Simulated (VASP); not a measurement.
# BAs (P6/mmm) in VASP: notebook

The runs below take BAs through single point, with PBE.

Everything below comes from runs of VASP 6.6.1. Logs are shortened: lines on timing, memory, paths and dates and some standing lists are left out, and cuts for length are marked.

## 1. The cell of the first run

Symmetry: P6/mmm, No. 191, hexagonal system. Conventional cell: a = 4.898 Å, b = 4.898 Å, c = 3.952 Å, α = 90.00°, β = 90.00°, γ = 120.00°. B (site symmetry mmm) has 6 As at 2.43 to 2.45 Å and 4 B at 2.45 Å within 3.2 Å. As (site symmetry 6/mmm) has 6 B at 2.45 Å within 3.2 Å. As (site symmetry -6m2) has 6 B at 2.43 Å and 3 As at 2.83 Å within 3.2 Å.

## 2. Single point, PBE

File INCAR:

```
SYSTEM = BAs
PREC = Accurate ; ENCUT = 520
EDIFF = 1E-6 ; ISMEAR = 0
SIGMA = 0.1 ; LREAL = .False.
LASPH = .True. ; NELM = 80
ALGO = Normal ; ISIF = 2
LWAVE = .False. ; LCHARG = .False.
GGA = PE ; NBANDS = 21
```

File KPOINTS:

```
regular mesh
0
Gamma
  6 6 4
  0 0 0
```

File POSCAR:

```
BAs
1.0
    4.8977363618      0.0000000000      0.0000000000
   -2.4488681809      4.2415641104      0.0000000000
    0.0000000000      0.0000000000      3.9515827465
B As
3 3
Direct
    0.5000000000      0.0000000000      0.0000000000
    0.5000000000      0.5000000000      0.0000000000
    0.0000000000      0.5000000000      0.0000000000
    0.0000000000      0.0000000000      0.0000000000
    0.3333333333      0.6666666667      0.5000000000
    0.6666666667      0.3333333333      0.5000000000
```

Potentials or basis: VASP PAW PBE potentials, release 64 (B, As).

Run with:

```bash
cat potpaw_PBE.64/B/POTCAR potpaw_PBE.64/As/POTCAR > POTCAR
mpirun -np 1 vasp_std > vasp.out
```

OUTCAR:

```text
SYSTEM = BAs
   PREC = Accurate
   ENCUT = 520
   EDIFF = 1E-6
   ISMEAR = 0
   LREAL = .False.
   LASPH = .True.
   NELM = 80
   ISIF = 2
   GGA = PE

 ion  position               nearest neighbor table
   1  0.500  0.000  0.000-   5 2.43   6 2.43   5 2.43   6 2.43   4 2.45   4 2.45
   2  0.500  0.500  0.000-   5 2.43   6 2.43   5 2.43   6 2.43   4 2.45   4 2.45
   3  0.000  0.500  0.000-   5 2.43   6 2.43   5 2.43   6 2.43   4 2.45   4 2.45
   4  0.000  0.000  0.000-   1 2.45   1 2.45   3 2.45   3 2.45   2 2.45   2 2.45
   5  0.333  0.667  0.500-   3 2.43   3 2.43   1 2.43   1 2.43   2 2.43   2 2.43   6 2.83   6 2.83
                             6 2.83
   6  0.667  0.333  0.500-   3 2.43   3 2.43   1 2.43   1 2.43   2 2.43   2 2.43   5 2.83   5 2.83
                             5 2.83

  LATTYP: Found a hexagonal cell.
 ALAT       =     4.8977363618
 C/A-ratio  =     0.8068181818

  Lattice vectors:

 A1 = (   4.8977363618,   0.0000000000,   0.0000000000)
 A2 = (  -2.4488681809,   4.2415641104,   0.0000000000)
 A3 = (   0.0000000000,   0.0000000000,   3.9515827465)

Analysis of symmetry for initial positions (statically):
=====================================================================
 Subroutine PRICEL returns:
 Original cell was already a primitive cell.

 Routine SETGRP: Setting up the symmetry group for a
 hexagonal supercell.

 Subroutine GETGRP returns: Found 24 space group operations
 (whereof 24 operations were pure point group operations)
 out of a pool of 24 trial point group operations.

The static configuration has the point symmetry D_6h.

Analysis of symmetry for dynamics (positions and initial velocities):
=====================================================================
 Subroutine PRICEL returns:
 Original cell was already a primitive cell.

 Routine SETGRP: Setting up the symmetry group for a
 hexagonal supercell.

 Subroutine GETGRP returns: Found 24 space group operations
 (whereof 24 operations were pure point group operations)
 out of a pool of 24 trial point group operations.

The dynamic configuration has the point symmetry D_6h.

 Subroutine INISYM returns: Found 24 space group operations
 (whereof 24 operations are pure point group operations),
 and found     1 'primitive' translations

----------------------------------------------------------------------------------------

                                     Primitive cell

  volume of cell :      82.0904

  direct lattice vectors                    reciprocal lattice vectors
     4.897736362  0.000000000  0.000000000     0.204175955  0.117881043  0.000000000
    -2.448868181  4.241564110  0.000000000     0.000000000  0.235762085  0.000000000
     0.000000000  0.000000000  3.951582747     0.000000000  0.000000000  0.253063156

  length of vectors
     4.897736362  4.897736362  3.951582747     0.235762085  0.235762085  0.253063156

  position of ions in fractional coordinates (direct lattice)
     0.500000000  0.000000000  0.000000000
     0.500000000  0.500000000  0.000000000
     0.000000000  0.500000000  0.000000000
     0.000000000  0.000000000  0.000000000
     0.333333333  0.666666667  0.500000000
     0.666666667  0.333333333  0.500000000

  ion indices of the primitive-cell ions
   primitive index   ion index
                 1           1
                 2           2
                 3           3
                 4           4
                 5           5
                 6           6

----------------------------------------------------------------------------------------

 KPOINTS: regular mesh

Automatic generation of k-mesh.
 Grid dimensions read from file:
 generate k-points for:    6    6    4

 Generating k-lattice:

  Cartesian coordinates                     Fractional coordinates (reciprocal lattice)
     0.034029326  0.019646840  0.000000000     0.166666667  0.000000000  0.000000000
     0.000000000  0.039293681  0.000000000     0.000000000  0.166666667  0.000000000
     0.000000000  0.000000000  0.063265789     0.000000000  0.000000000  0.250000000

  Length of vectors
     0.039293681  0.039293681  0.063265789

  Shift w.r.t. Gamma in fractional coordinates (k-lattice)
     0.000000000  0.000000000  0.000000000

 Subroutine IBZKPT returns following result:
 ===========================================

 Found     21 irreducible k-points:

 Following reciprocal coordinates:
            Coordinates               Weight
  0.000000  0.000000  0.000000      1.000000
  0.166667  0.000000  0.000000      6.000000
  0.333333  0.000000  0.000000      6.000000
  0.500000  0.000000  0.000000      3.000000
  0.166667  0.166667  0.000000      6.000000
  0.333333  0.166667  0.000000     12.000000
[... 13 lines left out ...]
  0.333333  0.166667  0.500000     12.000000
  0.333333  0.333333  0.500000      2.000000
   k-points           NKPTS =     21   k-points in BZ     NKDIM =     21   number of bands    NBANDS=     21
   number of dos      NEDOS =    301   number of ions     NIONS =      6
   total plane-waves  NPLWV =  38880
   dimension x,y,z NGX =    36 NGY =   36 NGZ =   30
   dimension x,y,z NGXF=    72 NGYF=   72 NGZF=   60
   ions per type =               3   3
   NGX,Y,Z   is equivalent  to a cutoff of  12.22, 12.22, 12.62 a.u.
   NGXF,Y,Z  is equivalent  to a cutoff of  24.44, 24.44, 25.24 a.u.
 SYSTEM =  BAs
   PREC   = accura    normal or accurate (medium, high low for compatibility)
   ISTART =      0    job   : 0-new  1-cont  2-samecut
   ICHARG =      2    charge: 1-file 2-atom 10-const
   ISPIN  =      1    spin polarized calculation?
   LNONCOLLINEAR =      F non collinear calculations
   LSORBIT =      F    spin-orbit coupling
   LASPH  =      T    aspherical Exc in radial PAW
   ENCUT  =  520.0 eV  38.22 Ry    6.18 a.u.   9.11  9.11  7.35*2*pi/ulx,y,z
   NELM   =     80;   NELMIN=  2; NELMDL= -5     # of ELM steps
   EDIFF  = 0.1E-05   stopping-criterion for ELM
   LREAL  =      F    real-space projection
   EDIFFG = 0.1E-04   stopping-criterion for IOM
   NSW    =      0    number of steps for IOM
   IBRION =     -1    ionic relax: 0-MD 1-quasi-New 2-CG
   NFREE  =      0    steps in history (QN), initial steepest desc. (CG)
   ISIF   =      2    stress and relaxation
   ISYM   =      2    0-nonsym 1-usesym 2-fastsym
   POTIM  = 0.5000    time-step for ionic-motion
   TEBEG  =    0.0;   TEEND  =   0.0 temperature during run
   PSTRESS=    0.0 pullay stress
   NELECT =      24.0000    total number of electrons
   NUPDOWN=      -1.0000    fix difference up-down
   EMIN   =  10.00;   EMAX   =-10.00  energy-range for DOS
   EFERMI =   0.00;   METHOD = LEGACY
   ISMEAR =     0;   SIGMA  =   0.10  broadening in eV -4-tet -1-fermi 0-gaus
   EFERMI_NEDOS =   21; number of points for ismear=-14 and -15
   IALGO  =     38    algorithm
   IMIX   =      4    mixing-type and parameters
     AMIX     =   0.40;   BMIX     =  1.00
     AMIX_MAG =   1.60;   BMIX_MAG =  1.00
  volume/ion in A,a.u.               =      13.68        92.33
  Fermi-wavevector in a.u.,A,eV,Ry     =   1.086545  2.053272 16.062768  1.180580
  Thomas-Fermi vector in A             =   2.222684
   LORBIT       =      0    0 simple, 1 ext, 2 COOP (PROOUT), +10 PAW based schemes
   GGA     = PE    functional components
   LHFCALC =     F    Hartree Fock is set to
   AEXX    =    0.0000 exact exchange contribution
   IVDW    =     0    specifies the selected vdW correction
   LEPSILON=     F    determine dielectric tensor
   LRPA    =     F    only Hartree local field effects (RPA)
 non-spin polarized calculation
 Gauss-broadening in eV      SIGMA  =   0.10
  energy-cutoff  :      520.00
  volume of cell :       82.09
 maximum number of plane-waves:      2242
   NGX = 19   NGY = 19   NGZ = 15

 number of electron      23.9999996 magnetization

 Free energy of the ion-electron system (eV)
  ---------------------------------------------------
  ext. energy  EPLUGINS =         0.00000000
  ---------------------------------------------------
  free energy    TOTEN  =       -25.50136333 eV

  energy without entropy =      -25.48485308  energy(sigma->0) =      -25.49310821

 E-fermi :   6.4785     XC(G=0): -10.9351

 val. band max:        6.4669597959   @ k =   0.3333   0.0000   0.0000
 cond. band min:       6.4846391508   @ k =   0.3333   0.0000   0.0000
 fundamental gap:      0.0176793549
 Fermi energy:         6.4784923245

 k-point     1 :       0.0000    0.0000    0.0000
  band No.  band energies     occupation
      1      -9.0680      2.00000
      2      -3.8965      2.00000
      3      -3.5993      2.00000
      4      -0.3793      2.00000
      5      -0.3793      2.00000
      6       0.0822      2.00000
[... 13 lines left out ...]
     20      12.1824      0.00000
     21      12.1824      0.00000

 k-point     2 :       0.1667    0.0000    0.0000
  band No.  band energies     occupation
      1      -8.8688      2.00000
      2      -4.5579      2.00000
      3      -3.9108      2.00000
      4      -1.0492      2.00000
      5      -0.3079      2.00000
      6       0.2769      2.00000
[... 13 lines left out ...]
     20      11.2396      0.00000
     21      12.3039      0.00000

 k-point     3 :       0.3333    0.0000    0.0000
  band No.  band energies     occupation
      1      -8.2859      2.00000
      2      -5.9010      2.00000
      3      -4.3280      2.00000
      4      -1.6244      2.00000
      5       0.5067      2.00000
      6       0.8296      2.00000
[... 13 lines left out ...]
     20      10.8472      0.00000
     21      12.5865      0.00000
[... 385 lines left out ...]
 k-point    20 :       0.3333    0.1667    0.5000
  band No.  band energies     occupation
      1      -6.2016      2.00000
      2      -5.5602      2.00000
      3      -4.8905      2.00000
      4      -3.8863      2.00000
      5      -2.6329      2.00000
      6       0.0970      2.00000
[... 13 lines left out ...]
     20      11.7091      0.00000
     21      12.0222      0.00000

 k-point    21 :       0.3333    0.3333    0.5000
  band No.  band energies     occupation
      1      -5.5883      2.00000
      2      -5.5883      2.00000
      3      -5.2020      2.00000
      4      -3.7116      2.00000
      5      -3.7116      2.00000
      6      -0.2778      2.00000
[... 13 lines left out ...]
     20      11.2770      0.00000
     21      11.2770      0.00000

------------------------ aborting loop because EDIFF is reached ----------------------------------------

  FORCE on cell =-STRESS in cart. coord.  units (eV):
  Direction    XX          YY          ZZ          XY          YZ          ZX
  --------------------------------------------------------------------------------------
  -------------------------------------------------------------------------------------
  Total        0.2447805      0.2447805     -1.0699716      0.0000000      0.0000000      0.0000000
  in kB        4.7774352      4.7774352    -20.8828770      0.0000000      0.0000000      0.0000000
  external PRESSURE =      -3.7760022 kB  Pullay stress =       0.0000000 kB

 VOLUME and BASIS-vectors are now :
 -----------------------------------------------------------------------------
  energy-cutoff  :      520.00
  volume of cell :       82.09
      direct lattice vectors                 reciprocal lattice vectors
     4.897736362  0.000000000  0.000000000     0.204175955  0.117881043  0.000000000
    -2.448868181  4.241564110  0.000000000     0.000000000  0.235762085  0.000000000
     0.000000000  0.000000000  3.951582747     0.000000000  0.000000000  0.253063156

 POSITION                                       TOTAL-FORCE (eV/Angst)
 -----------------------------------------------------------------------------------
      2.44887      0.00000      0.00000        -0.000000      0.000000      0.000000
      1.22443      2.12078      0.00000        -0.000000      0.000000      0.000000
     -1.22443      2.12078      0.00000        -0.000000      0.000000      0.000000
      0.00000      0.00000      0.00000        -0.000000      0.000000      0.000000
     -0.00000      2.82771      1.97579         0.000000     -0.000000      0.000000
      2.44887      1.41385      1.97579        -0.000000      0.000000      0.000000
 -----------------------------------------------------------------------------------
    total drift:                                0.000000      0.000000      0.000000

  FREE ENERGIE OF THE ION-ELECTRON SYSTEM (eV)
  ---------------------------------------------------
  free  energy   TOTEN  =       -25.5013633293 eV

  energy  without entropy=      -25.4848530824  energy(sigma->0) =      -25.49310821
```

Run time: 20 s. Hardware: 1 thread of AMD EPYC 9R45 (Zen 5), shared host; peak memory 0.16 GiB.

Results:

* Free energy: -25.5014 eV
* Pressure: -0.4 GPa
* Band gap on the k mesh: zero (bands 12 and 13 overlap by 1.10 eV)

Levels at points of the mesh, in eV from the Fermi level:
| k point | band 9 | band 10 | band 11 | band 12 | band 13 | band 14 | band 15 | band 16 |
| --- | --- | --- | --- | --- | --- | --- | --- | --- |
| (0.00, 0.00, 0.00) | -4.18 | -1.18 | -0.25 | 0.53 | 0.53 | 1.10 | 1.50 | 1.50 |
| (0.50, 0.00, 0.00) | -3.08 | -2.15 | -1.35 | -0.95 | 0.04 | 0.25 | 1.44 | 1.47 |
| (0.00, 0.00, 0.50) | -5.29 | -4.32 | -4.32 | -1.69 | -0.56 | -0.56 | 3.69 | 5.25 |
| (0.50, 0.00, 0.50) | -0.83 | -0.52 | -0.08 | 0.16 | 0.38 | 0.51 | 2.26 | 2.74 |

Caveat: the k points lie up to 0.40 Å⁻¹ apart, too coarse for converged energies and pressures of a metal.

## 3. Single point, PBE

This run uses another cell than the first one, of 13.84 Å³/atom.

File INCAR:

```
SYSTEM = BAs
  ALGO = Normal
  EDIFF = 1E-6
  ENCUT = 520
  GGA = PE
  ISIF = 2
  ISMEAR = 0
  LASPH = .True.
  LCHARG = .False.
  LREAL = .False.
  LWAVE = .False.
  NBANDS = 21
  NELM = 100
  PREC = Accurate
  SIGMA = 0.1
```

File KPOINTS:

```
k-points
0
Gamma
  12 12 10
  0 0 0
```

POSCAR: that of step 2 with these lines changed.

```diff
@@ -2,5 +2,5 @@
 1.0
-    4.8977363618      0.0000000000      0.0000000000
-   -2.4488681809      4.2415641104      0.0000000000
-    0.0000000000      0.0000000000      3.9515827465
+    5.5999140663      0.0000000000      0.0000000000
+   -2.7999570332      4.8496678404      0.0000000000
+    0.0000000000      0.0000000000      3.0571336733
 B As
```

Potentials or basis: VASP PAW PBE potentials, release 64 (B, As).

Run with:

```bash
cat potpaw_PBE.64/B/POTCAR potpaw_PBE.64/As/POTCAR > POTCAR
mpirun -np 1 vasp_std > vasp.out
```

Run time: 1.8 min. Hardware: 1 thread of AMD EPYC 9R45 (Zen 5), shared host; peak memory 0.27 GiB.

Results (log left out):

```yaml
Free_energy: -26.7145 eV
Pressure: 0.3 GPa
Band_gap_on_the_k_mesh: zero (bands 12 and 13 overlap by 3.11 eV)
```

Stress tensor (GPa, compression positive):
```
0.25 0.00 0.00
0.00 0.25 0.00
0.00 0.00 0.52
```

Levels at points of the mesh, in eV from the Fermi level:
| k point | band 10 | band 11 | band 12 | band 13 | band 14 | band 15 |
| --- | --- | --- | --- | --- | --- | --- |
| (0.00, 0.00, 0.00) | -0.07 | 1.58 | 2.31 | 2.35 | 2.35 | 3.16 |
| (0.50, 0.00, 0.00) | -0.90 | -0.60 | -0.17 | 2.23 | 2.30 | 3.10 |
| (0.00, 0.00, 0.50) | -3.36 | -3.36 | -3.02 | -0.41 | -0.41 | 2.73 |
| (0.50, 0.00, 0.50) | -1.96 | -1.29 | -1.04 | -0.56 | 0.29 | 1.01 |

The gap in the log of VASP goes by the Fermi energy; the results here count the filled bands.